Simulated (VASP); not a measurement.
Runs of VASP 6.6.1 on BN. The structure is that of space group P6_3/mmc (No. 194), or close to it. The cells are those of the table. 

```tsv
task	cell	gap on the mesh (eV)	pressure (GPa)
relaxation of cell and atoms	relaxed to 4 GPa from a = 2.502, b = 2.502, c = 6.286 Å, angles 90.0, 90.0, 120.0°, 4 atoms	4.11	4.0
relaxation of cell and atoms	relaxed to 2 GPa from a = 2.507, b = 2.507, c = 6.618 Å, angles 90.0, 90.0, 120.0°, 4 atoms	4.13	2.0
single point	a = 2.502, b = 2.502, c = 6.286 Å, angles 90.0, 90.0, 120.0°, 4 atoms	(b)	(a)
single point	a = 2.498, b = 2.498, c = 6.077 Å, angles 90.0, 90.0, 120.0°, 4 atoms	4.12	3.9
```

Alike in all rows: level PBE+D3(BJ); potentials or basis VASP PAW PBE potentials, release 64 (B, N); no spin polarisation; k mesh 10 × 10 × 4; cutoff (eV) 600; smearing gaussian 0.01 eV.

Q: Estimate the missing entries.

A: (a) 1.9; (b) 4.14.

Caveats: the cell is relaxed towards a set pressure, so the run minimises the enthalpy, not the energy (at least some runs); the cell stands under pressure (at least some runs).

A k mesh can miss the band edges.

Wall times with 4 atoms in the input: PBE+D3(BJ) single point (2 runs), 19 to 42 s each; PBE+D3(BJ) cell relaxation (2 runs), 59 s to 1.9 min each. They ran on one MPI rank of Intel Xeon 8481C. The times give a sense of scale, and aren't a controlled comparison. The hosts were shared with other jobs, which can slow a run.
